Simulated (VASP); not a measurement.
# BaO (Fm-3m) in VASP: single point with PBEsol

Aim: the single point of BaO with PBEsol.

All numbers are computed with VASP 6.6.1; they aren't measurements. Logs are shortened: lines on timing, memory, paths and dates and some standing lists are left out, and cuts for length are marked.

### 1 The cell of the first run

Symmetry: Fm-3m, No. 225, cubic system. Conventional cell: a = 5.500 Å, b = 5.500 Å, c = 5.500 Å, α = 90.00°, β = 90.00°, γ = 90.00°. Within 3.6 Å of Ba (site symmetry m-3m) lie 6 O at 2.75 Å. O (site symmetry m-3m) has 6 Ba at 2.75 Å within 3.6 Å.

### 2 Single point, PBEsol

Contents of INCAR:

```
SYSTEM = BaO
ALGO = Normal ; EDIFF = 1E-6
ENCUT = 1340 ; GGA = PS
GGA_COMPAT = .FALSE. ; ISIF = 2
ISMEAR = -1 ; LASPH = .TRUE.
LCHARG = .FALSE. ; LREAL = .FALSE.
LWAVE = .FALSE. ; NBANDS = 15
NELM = 120 ; PREC = Accurate
SIGMA = 0.01
```

Contents of KPOINTS:

```
k-points
0
G
  7 7 7
  0 0 0
```

Contents of POSCAR:

```
BaO
1.0
    0.0000000000      2.7500000000      2.7500000000
    2.7500000000      0.0000000000      2.7500000000
    2.7500000000      2.7500000000      0.0000000000
Ba O
1 1
Direct
    0.0000000000      0.0000000000      0.0000000000
    0.5000000000      0.5000000000      0.5000000000
```

Potentials or basis: VASP PAW PBE potentials, release 64 (Ba_sv, O_h).

Command:

```bash
$ cat potpaw_PBE.64/Ba_sv/POTCAR potpaw_PBE.64/O_h/POTCAR > POTCAR
$ mpirun -np 1 vasp_std > vasp.out
```

OUTCAR:

```text
SYSTEM = BaO
   EDIFF = 1E-6
   ENCUT = 1340
   GGA = PS
   ISIF = 2
   ISMEAR = -1
   LASPH = .TRUE.
   LREAL = .FALSE.
   NELM = 120
   PREC = Accurate

 ion  position               nearest neighbor table
   1  0.000  0.000  0.000-   2 2.75   2 2.75   2 2.75   2 2.75   2 2.75   2 2.75
   2  0.500  0.500  0.500-   1 2.75   1 2.75   1 2.75   1 2.75   1 2.75   1 2.75

  LATTYP: Found a face centered cubic cell.
 ALAT       =     5.5000000000

  Lattice vectors:

 A1 = (   0.0000000000,   2.7500000000,   2.7500000000)
 A2 = (   2.7500000000,   0.0000000000,   2.7500000000)
 A3 = (   2.7500000000,   2.7500000000,   0.0000000000)

Analysis of symmetry for initial positions (statically):
=====================================================================
 Subroutine PRICEL returns:
 Original cell was already a primitive cell.

 Routine SETGRP: Setting up the symmetry group for a
 face centered cubic supercell.

 Subroutine GETGRP returns: Found 48 space group operations
 (whereof 48 operations were pure point group operations)
 out of a pool of 48 trial point group operations.

The static configuration has the point symmetry O_h .

Analysis of symmetry for dynamics (positions and initial velocities):
=====================================================================
 Subroutine PRICEL returns:
 Original cell was already a primitive cell.

 Routine SETGRP: Setting up the symmetry group for a
 face centered cubic supercell.

 Subroutine GETGRP returns: Found 48 space group operations
 (whereof 48 operations were pure point group operations)
 out of a pool of 48 trial point group operations.

The dynamic configuration has the point symmetry O_h .

 Subroutine INISYM returns: Found 48 space group operations
 (whereof 48 operations are pure point group operations),
 and found     1 'primitive' translations

----------------------------------------------------------------------------------------

                                     Primitive cell

  volume of cell :      41.5938

  direct lattice vectors                    reciprocal lattice vectors
     0.000000000  2.750000000  2.750000000    -0.181818182  0.181818182  0.181818182
     2.750000000  0.000000000  2.750000000     0.181818182 -0.181818182  0.181818182
     2.750000000  2.750000000  0.000000000     0.181818182  0.181818182 -0.181818182

  length of vectors
     3.889087297  3.889087297  3.889087297     0.314918329  0.314918329  0.314918329

  position of ions in fractional coordinates (direct lattice)
     0.000000000  0.000000000  0.000000000
     0.500000000  0.500000000  0.500000000

  ion indices of the primitive-cell ions
   primitive index   ion index
                 1           1
                 2           2

----------------------------------------------------------------------------------------

 KPOINTS: k-points

Automatic generation of k-mesh.
 Grid dimensions read from file:
 generate k-points for:    7    7    7

 Generating k-lattice:

  Cartesian coordinates                     Fractional coordinates (reciprocal lattice)
    -0.025974026  0.025974026  0.025974026     0.142857143  0.000000000  0.000000000
     0.025974026 -0.025974026  0.025974026     0.000000000  0.142857143  0.000000000
     0.025974026  0.025974026 -0.025974026     0.000000000  0.000000000  0.142857143

  Length of vectors
     0.044988333  0.044988333  0.044988333

  Shift w.r.t. Gamma in fractional coordinates (k-lattice)
     0.000000000  0.000000000  0.000000000

 Subroutine IBZKPT returns following result:
 ===========================================

 Found     20 irreducible k-points:

 Following reciprocal coordinates:
            Coordinates               Weight
  0.000000  0.000000  0.000000      1.000000
  0.142857  0.000000  0.000000      8.000000
  0.285714  0.000000  0.000000      8.000000
  0.428571  0.000000  0.000000      8.000000
  0.142857  0.142857  0.000000      6.000000
  0.285714  0.142857  0.000000     24.000000
[... 12 lines left out ...]
 -0.428571  0.428571  0.142857     24.000000
 -0.285714  0.428571  0.142857     24.000000
   k-points           NKPTS =     20   k-points in BZ     NKDIM =     20   number of bands    NBANDS=     15
   number of dos      NEDOS =    301   number of ions     NIONS =      2
   total plane-waves  NPLWV = 110592
   dimension x,y,z NGX =    48 NGY =   48 NGZ =   48
   dimension x,y,z NGXF=    96 NGYF=   96 NGZF=   96
   ions per type =               1   1
   NGX,Y,Z   is equivalent  to a cutoff of  20.52, 20.52, 20.52 a.u.
   NGXF,Y,Z  is equivalent  to a cutoff of  41.04, 41.04, 41.04 a.u.
 SYSTEM =  BaO
   PREC   = accura    normal or accurate (medium, high low for compatibility)
   ISTART =      0    job   : 0-new  1-cont  2-samecut
   ICHARG =      2    charge: 1-file 2-atom 10-const
   ISPIN  =      1    spin polarized calculation?
   LNONCOLLINEAR =      F non collinear calculations
   LSORBIT =      F    spin-orbit coupling
   LASPH  =      T    aspherical Exc in radial PAW
   ENCUT  = 1340.0 eV  98.49 Ry    9.92 a.u.  11.61 11.61 11.61*2*pi/ulx,y,z
   NELM   =    120;   NELMIN=  2; NELMDL= -5     # of ELM steps
   EDIFF  = 0.1E-05   stopping-criterion for ELM
   LREAL  =      F    real-space projection
   EDIFFG = 0.1E-04   stopping-criterion for IOM
   NSW    =      0    number of steps for IOM
   IBRION =     -1    ionic relax: 0-MD 1-quasi-New 2-CG
   NFREE  =      0    steps in history (QN), initial steepest desc. (CG)
   ISIF   =      2    stress and relaxation
   ISYM   =      2    0-nonsym 1-usesym 2-fastsym
   POTIM  = 0.5000    time-step for ionic-motion
   TEBEG  =    0.0;   TEEND  =   0.0 temperature during run
   PSTRESS=    0.0 pullay stress
   NELECT =      16.0000    total number of electrons
   NUPDOWN=      -1.0000    fix difference up-down
   EMIN   =  10.00;   EMAX   =-10.00  energy-range for DOS
   EFERMI =   0.00;   METHOD = LEGACY
   ISMEAR =    -1;   SIGMA  =   0.01  broadening in eV -4-tet -1-fermi 0-gaus
   EFERMI_NEDOS =   21; number of points for ismear=-14 and -15
   IALGO  =     38    algorithm
   IMIX   =      4    mixing-type and parameters
     AMIX     =   0.40;   BMIX     =  1.00
     AMIX_MAG =   1.60;   BMIX_MAG =  1.00
  volume/ion in A,a.u.               =      20.80       140.34
  Fermi-wavevector in a.u.,A,eV,Ry     =   1.190617  2.249940 19.287200  1.417569
  Thomas-Fermi vector in A             =   2.326698
   LORBIT       =      0    0 simple, 1 ext, 2 COOP (PROOUT), +10 PAW based schemes
   GGA     = PS    functional components
   LHFCALC =     F    Hartree Fock is set to
   AEXX    =    0.0000 exact exchange contribution
   IVDW    =     0    specifies the selected vdW correction
   LEPSILON=     F    determine dielectric tensor
   LRPA    =     F    only Hartree local field effects (RPA)
 non-spin polarized calculation
  energy-cutoff  :     1340.00
  volume of cell :       41.59
 maximum number of plane-waves:      4651
   NGX = 23   NGY = 23   NGZ = 23

 number of electron      16.0000000 magnetization

 Free energy of the ion-electron system (eV)
  ---------------------------------------------------
  ext. energy  EPLUGINS =         0.00000000
  ---------------------------------------------------
  free energy    TOTEN  =       -12.40171748 eV

  energy without entropy =      -12.40171748  energy(sigma->0) =      -12.40171748

 E-fermi :   2.2399     XC(G=0):  -9.9557

 val. band max:        1.9864954053   @ k =  -0.4286   0.4286   0.0000
 cond. band min:       3.9219564853   @ k =   0.4286   0.4286   0.0000
 fundamental gap:      1.9354610801
 Fermi energy:         2.2398898080

 k-point     1 :       0.0000    0.0000    0.0000
  band No.  band energies     occupation
      1     -23.8057      2.00000
      2     -12.9508      2.00000
      3      -8.2519      2.00000
      4      -8.2519      2.00000
      5      -8.2519      2.00000
      6       1.6306      2.00000
      7       1.6306      2.00000
      8       1.6306      2.00000
      9       5.4963      0.00000
     10       6.6594      0.00000
     11       6.6594      0.00000
     12       6.6594      0.00000
     13       9.0017      0.00000
     14       9.0017      0.00000
     15      11.8085      0.00000

 k-point     2 :       0.1429    0.0000    0.0000
  band No.  band energies     occupation
      1     -23.7539      2.00000
      2     -13.1010      2.00000
      3      -8.3004      2.00000
      4      -8.2768      2.00000
      5      -8.2768      2.00000
      6       1.1862      2.00000
      7       1.3616      2.00000
      8       1.3616      2.00000
      9       6.2857      0.00000
     10       6.5576      0.00000
     11       7.0489      0.00000
     12       7.0489      0.00000
     13       9.5387      0.00000
     14       9.5387      0.00000
     15      13.0828      0.00000

 k-point     3 :       0.2857    0.0000    0.0000
  band No.  band energies     occupation
      1     -23.6336      2.00000
      2     -13.4394      2.00000
      3      -8.3993      2.00000
      4      -8.3310      2.00000
      5      -8.3310      2.00000
      6       0.4424      2.00000
      7       0.8423      2.00000
      8       0.8423      2.00000
      9       6.4807      0.00000
     10       8.0633      0.00000
     11       8.0633      0.00000
     12       8.2823      0.00000
     13      10.8069      0.00000
     14      10.8069      0.00000
     15      15.5042      0.00000
[... 271 lines left out ...]
 k-point    19 :      -0.4286    0.4286    0.1429
  band No.  band energies     occupation
      1     -23.4527      2.00000
      2     -13.3255      2.00000
      3      -9.5387      2.00000
      4      -9.0616      2.00000
      5      -8.5276      2.00000
      6       1.0142      2.00000
      7       1.6926      2.00000
      8       1.7469      2.00000
      9       4.9309      0.00000
     10       8.5180      0.00000
     11       8.9342      0.00000
     12      11.4713      0.00000
     13      11.5110      0.00000
     14      13.7802      0.00000
     15      14.6393      0.00000

 k-point    20 :      -0.2857    0.4286    0.1429
  band No.  band energies     occupation
      1     -23.4425      2.00000
      2     -13.3973      2.00000
      3      -9.4781      2.00000
      4      -9.1654      2.00000
      5      -8.3698      2.00000
      6       0.6175      2.00000
      7       1.5361      2.00000
      8       1.8265      2.00000
      9       6.1184      0.00000
     10       7.2664      0.00000
     11       9.1203      0.00000
     12      11.3461      0.00000
     13      11.9057      0.00000
     14      13.7107      0.00000
     15      15.5802      0.00000

------------------------ aborting loop because EDIFF is reached ----------------------------------------

  FORCE on cell =-STRESS in cart. coord.  units (eV):
  Direction    XX          YY          ZZ          XY          YZ          ZX
  --------------------------------------------------------------------------------------
  -------------------------------------------------------------------------------------
  Total        0.3642178      0.3642178      0.3642178     -0.0000000     -0.0000000      0.0000000
  in kB       14.0295490     14.0295490     14.0295490     -0.0000000     -0.0000000      0.0000000
  external PRESSURE =      14.0295490 kB  Pullay stress =       0.0000000 kB

 VOLUME and BASIS-vectors are now :
 -----------------------------------------------------------------------------
  energy-cutoff  :     1340.00
  volume of cell :       41.59
      direct lattice vectors                 reciprocal lattice vectors
     0.000000000  2.750000000  2.750000000    -0.181818182  0.181818182  0.181818182
     2.750000000  0.000000000  2.750000000     0.181818182 -0.181818182  0.181818182
     2.750000000  2.750000000  0.000000000     0.181818182  0.181818182 -0.181818182

 POSITION                                       TOTAL-FORCE (eV/Angst)
 -----------------------------------------------------------------------------------
      0.00000      0.00000      0.00000         0.000000      0.000000      0.000000
      2.75000      2.75000      2.75000        -0.000000     -0.000000     -0.000000
 -----------------------------------------------------------------------------------
    total drift:                               -0.000000     -0.000000     -0.000000

  FREE ENERGIE OF THE ION-ELECTRON SYSTEM (eV)
  ---------------------------------------------------
  free  energy   TOTEN  =       -12.4017174775 eV

  energy  without entropy=      -12.4017174775  energy(sigma->0) =      -12.40171748
```

It took 46 s on 1 thread of Intel Xeon Platinum 8259CL at 2.50GHz (Skylake/Cascade Lake), shared host; peak memory 0.34 GiB.

Results:

```
Free energy            : -12.4017 eV
Pressure               : 1.4 GPa
Band gap on the k mesh : 1.94 eV (least direct gap 2.10 eV)
```

Levels at points of the mesh, in eV from the valence-band top:
```csv
k point,band 6,band 7,band 8,band 9,band 10,band 11
"(0.00, 0.00, 0.00)",-0.36,-0.36,-0.36,3.51,4.67,4.67
```

Caveat: the PAW data sets were made with another functional, which shifts forces and pressure a little; spin-orbit coupling is left out, which moves the levels of the heavy elements; an odd mesh through Γ misses points on the zone boundary, where band edges can lie.
